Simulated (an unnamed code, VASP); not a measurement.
## One calculation of ZnO, two programs

INCAR

```
SYSTEM = ZnO
ALGO = Normal
EDIFF = 1E-6
EDIFFG = -0.01
ENCUT = 600
GGA = PS
IBRION = 2
ISIF = 3
ISMEAR = -1
LASPH = .TRUE.
LCHARG = .FALSE.
LREAL = .FALSE.
LWAVE = .FALSE.
NELM = 80
NSW = 60
PREC = Accurate
SIGMA = 0.05
```

File KPOINTS:

```
k-points
0
G
  10 10 9
  0 0 0
```

The input POSCAR:

```
ZnO
1.0
    1.4332300000     -3.5270800000      0.0000000000
    1.4332300000      3.5270800000      0.0000000000
    0.0000000000      0.0000000000      2.8384900000
Zn O
1 1
Direct
    0.0000000000      0.0000000000      0.0000000000
    0.5000000000      0.5000000000      0.5000000000
```

Contents of input.yaml:

```yaml
crystal:
  lattice:
    - [1.43323, -3.52708, 0.0]
    - [1.43323, 3.52708, 0.0]
    - [0.0, 0.0, 2.83849]
  atoms:
    - { symbol: Zn, position: [0.0, 0.0, 0.0] }
    - { symbol: O, position: [0.5, 0.5, 0.5] }
hamiltonian:
  xc: pbesol
  pseudopotentials: { kind: paw }
kpoints:
  mp_grid: { grid: [10, 10, 9] }
scf:
  occupations: { method: fermi_dirac, width: 0.05 }
output:
  forces: true
  stress: true
  eigenvalues: true
  write_density: true
  write_potential: true
  elf: true
  volumetric_format: npy
relax:
  f_tol: 0.01
  max_steps: 40
  cell: { stress_tol: 0.05 }
```

Alike in both runs: task relaxation of cell and atoms; functional PBEsol; k mesh 10 × 10 × 9; occupations fermi-dirac, width 0.05 eV; no spin polarisation.

|  | VASP | unnamed code |
| --- | --- | --- |
| version | VASP 6.6.1 | unnamed code |
| potentials or method | VASP PAW PBE potentials, release 64 (Zn, O) | unnamed-code PAW |
| plane-wave cutoff (eV) | 600 | 420 |
| valence electrons in the cell | 18 | 18 |

|  | VASP | unnamed code | unnamed code less VASP |
| --- | --- | --- | --- |
| gap on the k mesh at the Fermi level, each at its own relaxed structure (eV) | none | none | - |
| relaxed volume (Å³/atom) | 11.93 | 12.04 | +0.116 |
| relaxed length of the cell vector where the two differ most in proportion (Å) | 3.303 | 3.343 | +0.0393 |

VASP's potentials were made for PBE, not for PBEsol. A gap of «none» marks a metal or a gap that the smearing closes.

Noted on VASP's run: the volume moved by over 15 %. Noted on the unnamed code's run: the volume moved by over 15 %; the plane-wave basis is chosen anew once the cell has moved, so the energies of steps on either side of that aren't comparable.

Time and hardware:

|  | VASP | unnamed code |
| --- | --- | --- |
| wall time | not given | 51 s |
| run on | 1 core | 2 threads |
| processor | Intel Xeon 8259CL | Intel Xeon Platinum 8259CL (Skylake/Cascade Lake) |
| launch command | `mpirun -np 1 vasp_std > vasp.out` | `dft run input.yaml --threads 2 --pin off --max-ram 5632MiB --backend cpu --events-out ev --progress --plain --runs-dir out` |

Each time is that of a single run on a host shared with other jobs, which can slow it. The unnamed code's time covers its whole relaxation, of 15 steps. The unnamed code was a development build.
